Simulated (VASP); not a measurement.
Input of a VASP 6.6.1 run:

INCAR

```
SYSTEM = Mo
ALGO = Fast
EDIFF = 1E-7
ENCUT = 520
GGA = PE
ISIF = 2
ISMEAR = 0
LASPH = .TRUE.
LCHARG = .FALSE.
LREAL = .FALSE.
LWAVE = .FALSE.
NBANDS = 13
NELM = 100
PREC = Accurate
SIGMA = 0.3
```

KPOINTS

```
k-points
0
G
  32 32 32
  0 0 0
```

The input POSCAR:

```
Mo
1.0
   -1.5806074000      1.5806074000      1.5806074000
    1.5806074000     -1.5806074000      1.5806074000
    1.5806074000      1.5806074000     -1.5806074000
Mo
1
Direct
    0.0000000000      0.0000000000      0.0000000000
```

Potentials or basis: VASP PAW PBE potentials, release 64 (Mo_sv).

The run is started by

```sh
$ cat potpaw_PBE.64/Mo_sv/POTCAR > POTCAR
$ mpirun -np 1 vasp_std > vasp.out
```

(1) What does it give for the band gap on the k mesh?

(2) Estimate the pressure.

## Answers

(1) zero (bands 7 and 8 overlap by 5.27 eV).

(2) 0.5 GPa.

Caveat: so wide a smearing shifts energies and pressures.

A run of the PBE single point behind this took 2.1 min on one MPI rank of Intel Xeon Platinum 8259CL (Skylake/Cascade Lake). The host was shared with other jobs.
